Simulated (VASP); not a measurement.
Here is a VASP 6.6.1 calculation.

File INCAR:

```
SYSTEM = AlN
PREC = Accurate ; ENCUT = 600
EDIFF = 1E-7 ; ISMEAR = 0
SIGMA = 0.02 ; LREAL = .False.
LASPH = .True. ; NELM = 120
ALGO = Normal ; ISIF = 3
LWAVE = .False. ; LCHARG = .False.
GGA = PE ; IBRION = 2
NSW = 50 ; EDIFFG = -0.003
GGA_COMPAT = .False. ; NELMIN = 4
```

File KPOINTS:

```
Automatic mesh
0
Gamma
  9 9 6
  0 0 0
```

POSCAR

```
AlN
1.0
    3.1427539548      0.0000000000      0.0000000000
   -1.5713769774      2.7217047627      0.0000000000
    0.0000000000      0.0000000000      5.0380499909
Al N
2 2
Direct
    0.3333333333      0.6666666667     -0.0007712990
    0.6666666667      0.3333333333      0.4992287010
    0.3333333333      0.6666666667      0.3807712990
    0.6666666667      0.3333333333      0.8807712990
```

Potentials or basis: VASP PAW PBE potentials, release 64 (Al, N).

Launch:

```bash
$ cat potpaw_PBE.64/Al/POTCAR potpaw_PBE.64/N/POTCAR > POTCAR
$ mpirun -np 1 vasp_std > vasp.out
```

What does it give for the relaxed volume?

10.62 Å³/atom.

Predict the band gap on the k mesh.

4.06 eV.

Final structure:
```
Al N
1.0
     3.12794    0.00000    0.00000
    -1.56397    2.70887    0.00000
     0.00000    0.00000    5.01523
Al N
2 2
Direct
  0.33333 0.66667 0.99925
  0.66667 0.33333 0.49925
  0.33333 0.66667 0.38075
  0.66667 0.33333 0.88075
```

A k mesh can miss the band edges. PBE gaps usually lie below the measured ones, often by a third to a half.

The PBE cell relaxation behind this (4 atoms in its input) needed 2.7 min (wall time) on one MPI rank of Intel Xeon 8481C. The host was shared with other jobs, which can slow a run.
